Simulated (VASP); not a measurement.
Here is a VASP 6.6.1 calculation.

INCAR

```
SYSTEM = F
ALGO = Normal
EDIFF = 1E-6
ENCUT = 520
GGA = PE
ISIF = 2
ISMEAR = 0
LASPH = .True.
LCHARG = .False.
LREAL = .False.
LWAVE = .False.
NBANDS = 22
NELM = 100
PREC = Accurate
SIGMA = 0.02
```

File KPOINTS:

```
k-points
0
Gamma
  12 12 6
  0 0 0
```

POSCAR

```
F
1.0
    2.7500000000     -1.6400000000      0.0000000000
    2.7500000000      1.6400000000      0.0000000000
   -1.5347200000      0.0000000000      7.1163900000
F
4
Direct
    0.9680000000      0.6020000000      0.0997000000
    0.3980000000      0.0320000000      0.4003000000
    0.0320000000      0.3980000000      0.9003000000
    0.6020000000      0.9680000000      0.5997000000
```

Potentials or basis: VASP PAW PBE potentials, release 64 (F).

Launch:

```console
$ cat potpaw_PBE.64/F/POTCAR > POTCAR
$ mpirun -np 1 vasp_std > vasp.out
```

(1) What does it give for the band gap on the k mesh?

(2) Estimate the pressure.

(3) Estimate the largest force.

Answers

(1) 1.92 eV.

(2) -4.0 GPa.

(3) 1.665 eV/Å.

Caveat: the stress differs along the axes, from -11 to 0 GPa; forces of over 1 eV/Å act on the atoms, so gaps and moduli don't describe the material at rest.

Run time: the PBE single point behind this (4 atoms in its input) took 5.1 min of wall time on one MPI rank of Intel Xeon 8259CL. The host was shared with other jobs, which can slow a run.
